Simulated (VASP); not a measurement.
# WBrCl3O (P1) in VASP: notebook

WBrCl3O is run at these levels: PBE+D3(BJ); tasks: single point.

Everything below comes from runs of VASP 6.6.1. Logs are shortened: lines on timing, memory, paths and dates and some standing lists are left out, and cuts for length are marked.

**1. The cell of the first run**

The typed cell holds 6 atoms: a = 4.017 Å, b = 6.563 Å, c = 6.197 Å, α = 85.91°, β = 70.75°, γ = 72.33°.

**2. Single point, PBE+D3(BJ)**

INCAR

```
  ALGO = Normal
  EDIFF = 1E-7
  ENCUT = 520
  GGA = PE
  ISIF = 2
  ISMEAR = 0
  IVDW = 12
  LASPH = T
  LCHARG = F
  LREAL = F
  LWAVE = F
  NBANDS = 33
  NELM = 60
  PREC = Accurate
  SIGMA = 0.05
```

KPOINTS

```
k-points
0
Gamma
  8 6 6
```

POSCAR

```
WBrCl3O
1.0
    4.0165301484     -0.0017804863      0.0119670046
    1.9950067204      6.2512510386     -0.1212597708
    2.0253244234     -0.0691897871      5.8563200772
W Br Cl O
1 1 3 1
Direct
    0.0111066903      0.9976512350      0.9961851633
    0.8022580666      0.2028165489      0.3424451193
    0.0110845285      0.3213678268      0.8181104813
    0.1502149169      0.6751962318      0.1756905741
    0.3409464342      0.8049463517      0.6714419844
    0.5623883636      0.9980218059      0.9961276775
```

Potentials or basis: VASP PAW PBE potentials, release 64 (W_sv, Br, Cl, O).

Launch:

```console
cat potpaw_PBE.64/W_sv/POTCAR potpaw_PBE.64/Br/POTCAR potpaw_PBE.64/Cl/POTCAR potpaw_PBE.64/O/POTCAR > POTCAR
mpirun -np 1 vasp_std > vasp.out
```

OUTCAR:

```text
EDIFF = 1E-7
   ENCUT = 520
   GGA = PE
   ISIF = 2
   ISMEAR = 0
   IVDW = 12
   LASPH = T
   LREAL = F
   NELM = 60
   PREC = Accurate
 IVDW          = 12

 ion  position               nearest neighbor table
   1  0.011  0.998  0.996-   6 1.80   6 2.21   5 2.23   4 2.32   3 2.32   2 2.38
   2  0.802  0.203  0.342-   1 2.38
   3  0.011  0.321  0.818-   1 2.32
   4  0.150  0.675  0.176-   1 2.32
   5  0.341  0.805  0.671-   1 2.23
   6  0.562  0.998  0.996-   1 1.80   1 2.21

  LATTYP: Found a triclinic cell.
 ALAT       =     6.1970324425
 B/A-ratio  =     1.3596469926
 C/A-ratio  =     0.6481406073
 COS(alpha) =     0.0021495093
 COS(beta)  =     0.3296407420
 COS(gamma) =     0.6338451766

  Lattice vectors:

 A1 = (  -2.0253244234,   0.0691897871,  -5.8563200772)
 A2 = (  -0.0038009954,  -6.1838417378,  -5.7230933018)
 A3 = (  -4.0165301484,   0.0017804863,  -0.0119670046)

Analysis of symmetry for initial positions (statically):
=====================================================================
 Subroutine PRICEL returns:
 Original cell was already a primitive cell.

 Routine SETGRP: Setting up the symmetry group for a
 triclinic supercell.

 Subroutine GETGRP returns: Found  1 space group operations
 (whereof  1 operations were pure point group operations)
 out of a pool of  2 trial point group operations.

The static configuration has the point symmetry C_1 .

Analysis of symmetry for dynamics (positions and initial velocities):
=====================================================================
 Subroutine PRICEL returns:
 Original cell was already a primitive cell.

 Routine SETGRP: Setting up the symmetry group for a
 triclinic supercell.

 Subroutine GETGRP returns: Found  1 space group operations
 (whereof  1 operations were pure point group operations)
 out of a pool of  2 trial point group operations.

The dynamic configuration has the point symmetry C_1 .

 Subroutine INISYM returns: Found  1 space group operations
 (whereof  1 operations are pure point group operations),
 and found     1 'primitive' translations

----------------------------------------------------------------------------------------

                                     Primitive cell

  volume of cell :     146.8768

  direct lattice vectors                    reciprocal lattice vectors
     4.016530148 -0.001780486  0.011967005     0.249194743 -0.081217625 -0.087139983
     1.995006720  6.251251039 -0.121259771     0.000065355  0.159983348  0.001867529
     2.025324423 -0.069189787  5.856320077    -0.000507860  0.003478545  0.170972428

  length of vectors
     4.016548370  6.562994385  6.197032442     0.276202279  0.159994261  0.171008565

  position of ions in fractional coordinates (direct lattice)
     0.011106690  0.997651235  0.996185163
     0.802258067  0.202816549  0.342445119
     0.011084528  0.321367827  0.818110481
     0.150214917  0.675196232  0.175690574
     0.340946434  0.804946352  0.671441984
     0.562388364  0.998021806  0.996127677

  ion indices of the primitive-cell ions
   primitive index   ion index
                 1           1
                 2           2
                 3           3
                 4           4
                 5           5
                 6           6

----------------------------------------------------------------------------------------

 KPOINTS: k-points

Automatic generation of k-mesh.
 Grid dimensions read from file:
 generate k-points for:    8    6    6

 Generating k-lattice:

  Cartesian coordinates                     Fractional coordinates (reciprocal lattice)
     0.031149343 -0.010152203 -0.010892498     0.125000000 -0.000000000 -0.000000000
     0.000010892  0.026663891  0.000311255     0.000000000  0.166666667  0.000000000
    -0.000084643  0.000579758  0.028495405     0.000000000  0.000000000  0.166666667

  Length of vectors
     0.034525285  0.026665710  0.028501427

  Shift w.r.t. Gamma in fractional coordinates (k-lattice)
     0.000000000  0.000000000  0.000000000

 Subroutine IBZKPT returns following result:
 ===========================================

 Found    148 irreducible k-points:

 Following reciprocal coordinates:
            Coordinates               Weight
  0.000000  0.000000  0.000000      1.000000
  0.125000 -0.000000  0.000000      2.000000
  0.250000 -0.000000  0.000000      2.000000
  0.375000 -0.000000 -0.000000      2.000000
  0.500000 -0.000000  0.000000      1.000000
  0.000000  0.166667 -0.000000      2.000000
[... 16 lines left out ...]
  0.125000  0.500000 -0.000000      2.000000
  0.250000  0.500000  0.000000      2.000000
 [... further k-points ...]
   k-points           NKPTS =    148   k-points in BZ     NKDIM =    148   number of bands    NBANDS=     33
   number of dos      NEDOS =    301   number of ions     NIONS =      6
   total plane-waves  NPLWV =  72000
   dimension x,y,z NGX =    30 NGY =   50 NGZ =   48
   dimension x,y,z NGXF=    60 NGYF=  100 NGZF=   96
   ions per type =               1   1   3   1
   NGX,Y,Z   is equivalent  to a cutoff of  12.42, 12.67, 12.88 a.u.
   NGXF,Y,Z  is equivalent  to a cutoff of  24.83, 25.33, 25.75 a.u.
 SYSTEM =  unknown system
   PREC   = accura    normal or accurate (medium, high low for compatibility)
   ISTART =      0    job   : 0-new  1-cont  2-samecut
   ICHARG =      2    charge: 1-file 2-atom 10-const
   ISPIN  =      1    spin polarized calculation?
   LNONCOLLINEAR =      F non collinear calculations
   LSORBIT =      F    spin-orbit coupling
   LASPH  =      T    aspherical Exc in radial PAW
   ENCUT  =  520.0 eV  38.22 Ry    6.18 a.u.   7.47 12.20 11.52*2*pi/ulx,y,z
   NELM   =     60;   NELMIN=  2; NELMDL= -5     # of ELM steps
   EDIFF  = 0.1E-06   stopping-criterion for ELM
   LREAL  =      F    real-space projection
   EDIFFG = 0.1E-05   stopping-criterion for IOM
   NSW    =      0    number of steps for IOM
   IBRION =     -1    ionic relax: 0-MD 1-quasi-New 2-CG
   NFREE  =      0    steps in history (QN), initial steepest desc. (CG)
   ISIF   =      2    stress and relaxation
   ISYM   =      2    0-nonsym 1-usesym 2-fastsym
   POTIM  = 0.5000    time-step for ionic-motion
   TEBEG  =    0.0;   TEEND  =   0.0 temperature during run
   PSTRESS=    0.0 pullay stress
   NELECT =      48.0000    total number of electrons
   NUPDOWN=      -1.0000    fix difference up-down
   EMIN   =  10.00;   EMAX   =-10.00  energy-range for DOS
   EFERMI =   0.00;   METHOD = LEGACY
   ISMEAR =     0;   SIGMA  =   0.05  broadening in eV -4-tet -1-fermi 0-gaus
   EFERMI_NEDOS =   21; number of points for ismear=-14 and -15
   IALGO  =     38    algorithm
   IMIX   =      4    mixing-type and parameters
     AMIX     =   0.40;   BMIX     =  1.00
     AMIX_MAG =   1.60;   BMIX_MAG =  1.00
  volume/ion in A,a.u.               =      24.48       165.20
  Fermi-wavevector in a.u.,A,eV,Ry     =   1.127641  2.130932 17.300813  1.271574
  Thomas-Fermi vector in A             =   2.264328
   LORBIT       =      0    0 simple, 1 ext, 2 COOP (PROOUT), +10 PAW based schemes
   GGA     = PE    functional components
   LHFCALC =     F    Hartree Fock is set to
   AEXX    =    0.0000 exact exchange contribution
   IVDW    =    12    specifies the selected vdW correction
   LEPSILON=     F    determine dielectric tensor
   LRPA    =     F    only Hartree local field effects (RPA)
 non-spin polarized calculation
 Gauss-broadening in eV      SIGMA  =   0.05
  energy-cutoff  :      520.00
  volume of cell :      146.88
 maximum number of plane-waves:      3990
 NGX is ok and might be reduce to    30

 number of electron      48.0000003 magnetization

 Free energy of the ion-electron system (eV)
  ---------------------------------------------------
  ext. energy  EPLUGINS =         0.00000000
  ---------------------------------------------------
  free energy    TOTEN  =       -31.50357528 eV

  energy without entropy =      -31.50357528  energy(sigma->0) =      -31.50357528

 E-fermi :   0.8791     XC(G=0):  -8.5616

 val. band max:        0.4914679064   @ k =   0.0000   0.0000   0.0000
 cond. band min:       2.0454535781   @ k =   0.0000   0.0000   0.0000
 fundamental gap:      1.5539856717
 Fermi energy:         0.8791132901

 k-point     1 :       0.0000    0.0000    0.0000
  band No.  band energies     occupation
      1     -74.4948      2.00000
      2     -38.7341      2.00000
      3     -38.6120      2.00000
      4     -38.5870      2.00000
      5     -17.5241      2.00000
      6     -13.9226      2.00000
[... 25 lines left out ...]
     32       9.7117      0.00000
     33       9.8032      0.00000

 k-point     2 :       0.1250   -0.0000    0.0000
  band No.  band energies     occupation
      1     -74.4948      2.00000
      2     -38.7398      2.00000
      3     -38.6117      2.00000
      4     -38.5867      2.00000
      5     -17.4033      2.00000
      6     -13.8933      2.00000
[... 25 lines left out ...]
     32       9.9819      0.00000
     33      10.2157      0.00000

 k-point     3 :       0.2500   -0.0000    0.0000
  band No.  band energies     occupation
      1     -74.4947      2.00000
      2     -38.7535      2.00000
      3     -38.6112      2.00000
      4     -38.5861      2.00000
      5     -17.0921      2.00000
      6     -13.8209      2.00000
[... 25 lines left out ...]
     32      10.2048      0.00000
     33      10.5940      0.00000

 k-point     4 :       0.3750   -0.0000   -0.0000
  band No.  band energies     occupation
      1     -74.4946      2.00000
      2     -38.7672      2.00000
      3     -38.6106      2.00000
      4     -38.5855      2.00000
      5     -16.7463      2.00000
      6     -13.7467      2.00000
[... 673 lines left out ...]
     32       9.2252      0.00000
     33       9.6391      0.00000

 k-point    23 :       0.1250    0.5000   -0.0000
  band No.  band energies     occupation
      1     -74.4948      2.00000
      2     -38.7398      2.00000
      3     -38.6117      2.00000
      4     -38.5867      2.00000
      5     -17.4023      2.00000
      6     -13.7803      2.00000
[... 25 lines left out ...]
     32       9.5473      0.00000
     33       9.8685      0.00000

 k-point    24 :       0.2500    0.5000    0.0000
  band No.  band energies     occupation
      1     -74.4947      2.00000
      2     -38.7535      2.00000
      3     -38.6112      2.00000
      4     -38.5861      2.00000
      5     -17.0915      2.00000
      6     -13.7575      2.00000
[... 25 lines left out ...]
     32       9.9317      0.00000
     33      10.3200      0.00000

 [... further k-points ...]

------------------------ aborting loop because EDIFF is reached ----------------------------------------

 Edisp (eV)   -1.27696

 E8    (eV) :    -0.5007

  FORCE on cell =-STRESS in cart. coord.  units (eV):
  Direction    XX          YY          ZZ          XY          YZ          ZX
  --------------------------------------------------------------------------------------
  -------------------------------------------------------------------------------------
  Total      -4.29207    -0.93191     5.81930    -0.00423     1.72942    -0.03150
  in kB     -46.81926   -10.16556    63.47866    -0.04610    18.86501    -0.34366
  external pressure =        2.16 kB  Pullay stress =        0.00 kB

 VOLUME and BASIS-vectors are now :
 -----------------------------------------------------------------------------
  energy-cutoff  :      520.00
  volume of cell :      146.88
      direct lattice vectors                 reciprocal lattice vectors
     4.016530148 -0.001780486  0.011967005     0.249194743 -0.081217625 -0.087139983
     1.995006720  6.251251039 -0.121259771     0.000065355  0.159983348  0.001867529
     2.025324423 -0.069189787  5.856320077    -0.000507860  0.003478545  0.170972428

 POSITION                                       TOTAL-FORCE (eV/Angst)
 -----------------------------------------------------------------------------------
      4.05253      6.16762      5.71314        -1.559881      0.034292      0.096303
      4.32048      1.24274      1.99048         0.154021      0.241141      1.138203
      2.34259      1.95233      4.75228        -0.012599     -0.278425     -0.317299
      2.30619      4.20840      0.94882        -0.011896      0.263859      0.322875
      4.33518      4.98486      3.83865         0.172329     -0.253383     -1.219534
      6.26739      6.16896      5.71935         1.258027     -0.007485     -0.020548
 -----------------------------------------------------------------------------------
    total drift:                                0.000105     -0.000028      0.000235

  FREE ENERGIE OF THE ION-ELECTRON SYSTEM (eV)
  ---------------------------------------------------
  free  energy   TOTEN  =       -32.7805327994 eV

  energy  without entropy=      -32.7805327994  energy(sigma->0) =      -32.78053280
```

It took 14 min on 1 thread of Intel Xeon 8481C, shared host; peak memory 0.77 GiB.

Results:

```
Free energy                : -32.7805 eV
Pressure                   : 0.2 GPa
Largest force              : 1.563 eV/Å
Band gap on the k mesh     : 1.55 eV
Dispersion energy per atom : -0.213 eV
```

Forces on the atoms (eV/Å):
```
W   -1.560  0.034  0.096
Br   0.154  0.241  1.138
Cl  -0.013 -0.278 -0.317
Cl  -0.012  0.264  0.323
Cl   0.172 -0.253 -1.220
O    1.258 -0.007 -0.021
```

Stress tensor (GPa, compression positive):
```
-4.68  0.00 -0.03
 0.00 -1.02  1.89
-0.03  1.89  6.35
```

Levels at points of the mesh, in eV from the valence-band top:
```tsv
k point	band 21	band 22	band 23	band 24	band 25	band 26	band 27	band 28
(0.00, 0.00, 0.00)	-0.72	-0.60	-0.43	0.00	1.55	2.00	2.24	4.43
(0.50, 0.00, 0.00)	-0.86	-0.72	-0.55	-0.18	1.87	3.33	3.40	5.14
(0.00, 0.50, 0.00)	-1.08	-0.53	-0.40	-0.03	1.76	2.01	2.28	4.40
(0.50, 0.50, 0.00)	-0.85	-0.71	-0.59	-0.12	1.82	3.36	3.38	5.08
(0.00, 0.00, 0.50)	-0.92	-0.82	-0.47	-0.32	1.77	1.99	2.24	4.44
(0.50, 0.00, 0.50)	-0.88	-0.69	-0.53	-0.09	1.79	3.35	3.39	5.12
(0.00, 0.50, 0.50)	-1.22	-1.05	-0.39	-0.21	1.92	2.10	2.27	4.34
(0.50, 0.50, 0.50)	-0.88	-0.80	-0.47	-0.14	1.84	3.34	3.39	5.15
```

Caveat: the stress differs along the axes, from -5 to 6 GPa; spin-orbit coupling is left out, which moves the levels of the heavy elements; forces of over 1 eV/Å act on the atoms, so gaps and moduli don't describe the material at rest.

**3. Single point, PBE+D3(BJ)**

INCAR

```
SYSTEM = WBrCl3O
PREC = Accurate
ENCUT = 520
EDIFF = 1E-7
ISMEAR = 0
SIGMA = 0.05
LREAL = .FALSE.
LASPH = .TRUE.
NELM = 80
ALGO = Normal
ISIF = 2
LWAVE = .FALSE.
LCHARG = .TRUE.
GGA = PE
IVDW = 12
LELF = .TRUE.
LVHAR = .TRUE.
NBANDS = 33
```

KPOINTS

```
Automatic mesh
0
G
  8 6 6
  0 0 0
```

Edit POSCAR of step 2 so:

```diff
@@ -2,5 +2,5 @@
 1.0
-    4.0165301484     -0.0017804863      0.0119670046
-    1.9950067204      6.2512510386     -0.1212597708
-    2.0253244234     -0.0691897871      5.8563200772
+    3.8434143494     -0.0017037459      0.0130693234
+    1.9090202670      5.9818169056     -0.1324293937
+    1.9380312518     -0.0662076496      6.3957643347
 W Br Cl O
```

Potentials or basis: VASP PAW PBE potentials, release 64 (W_sv, Br, Cl, O).

Launch:

```console
cat potpaw_PBE.64/W_sv/POTCAR potpaw_PBE.64/Br/POTCAR potpaw_PBE.64/Cl/POTCAR potpaw_PBE.64/O/POTCAR > POTCAR
mpirun -np 1 vasp_std > vasp.out
```

It took 12 min on 1 thread of Intel Xeon 8481C, shared host; peak memory 0.77 GiB.

It converged, with:

* Free energy: -32.9110 eV
* Pressure: 0.6 GPa
* Largest force: 1.692 eV/Å
* Band gap on the k mesh: 1.46 eV
* Dispersion energy per atom: -0.214 eV

Forces in eV/Å, atoms in the order of the input:
```
W    1.690 -0.036 -0.072
Br  -0.070 -0.067 -0.522
Cl   0.001  0.166  0.152
Cl  -0.001 -0.151 -0.161
Cl  -0.082  0.084  0.596
O   -1.539  0.003  0.006
```

Stress tensor (GPa, compression positive):
```
 4.62  0.01  0.03
 0.01  0.69 -0.88
 0.03 -0.88 -3.39
```

Levels at points of the mesh, in eV from the valence-band top:
| k point | band 22 | band 23 | band 24 | band 25 | band 26 | band 27 |
| --- | --- | --- | --- | --- | --- | --- |
| (0.00, 0.00, 0.00) | -0.36 | -0.10 | 0.00 | 1.46 | 1.97 | 2.08 |
| (0.50, 0.00, 0.00) | -0.74 | -0.64 | -0.07 | 1.78 | 3.76 | 3.81 |
| (0.00, 0.50, 0.00) | -0.57 | -0.18 | -0.01 | 1.64 | 1.93 | 2.15 |
| (0.50, 0.50, 0.00) | -0.77 | -0.56 | -0.07 | 1.77 | 3.78 | 3.79 |
| (0.00, 0.00, 0.50) | -0.59 | -0.19 | -0.09 | 1.75 | 1.95 | 2.15 |
| (0.50, 0.00, 0.50) | -0.63 | -0.55 | -0.07 | 1.75 | 3.78 | 3.80 |
| (0.00, 0.50, 0.50) | -0.83 | -0.14 | -0.07 | 1.86 | 2.06 | 2.13 |
| (0.50, 0.50, 0.50) | -0.67 | -0.57 | -0.08 | 1.76 | 3.77 | 3.81 |

Caveat: the stress differs along the axes, from -3 to 5 GPa; spin-orbit coupling is left out, which moves the levels of the heavy elements; forces of over 1 eV/Å act on the atoms, so gaps and moduli don't describe the material at rest.
